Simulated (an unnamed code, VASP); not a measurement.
One calculation of Re, two programs

```
Re
1.0
     2.77673    0.00000    0.00000
    -1.38836    2.40471    0.00000
     0.00000    0.00000    8.95055
Re
4
Direct
  0.00000 0.00000 0.00000
  0.33333 0.66667 0.25000
  0.00000 0.00000 0.50000
  0.66667 0.33333 0.75000
```

Alike in both runs: task single point; functional PBE; k mesh 18 × 18 × 6; occupations gaussian, width 0.1 eV; no spin polarisation.

```csv
,VASP,unnamed code
version,VASP 6.6.1,unnamed code
potentials or method,"VASP PAW PBE potentials, release 64 (Re)","scalar-relativistic, plane waves, PAW"
plane-wave cutoff (eV),600,420
valence electrons in the cell,28,60
```

The unnamed code gave:

| Property | Result |
| --- | --- |
| gap on the k mesh at the Fermi level (eV) | none |
| pressure (GPa) | 0.0 |
| traceless stress, the component that is largest in VASP (GPa) | 0.00 |

Problem. What did VASP give for the same quantities?

Solution. gap on the k mesh at the Fermi level (eV): none; pressure (GPa): -0.4; traceless stress, the component that is largest in VASP (GPa): -0.06.

A gap of «none» marks a metal or a gap that the smearing closes. VASP's potentials hold 28 valence electrons a cell and the unnamed code's 60, so a difference there can come from the potentials and not from the codes.

Spin-orbit coupling is off throughout.

Time and hardware:

|  | VASP | unnamed code |
| --- | --- | --- |
| wall time | not given | 84 s |
| run on | 1 core | 1 thread |
| processor | virtual AMD Turin | Arm Neoverse V1 |
| launch command | `mpirun -np 1 vasp_std > vasp.out` | `dft run input.yaml --threads 1 --pin off --max-ram 2560MiB --backend cpu --events-out ev --progress --plain --runs-dir out` |

Each time is that of a single run on a host shared with other jobs, which can slow it. A time includes anything else that the run computed. The unnamed code was a development build. These times show the scale of the cost.
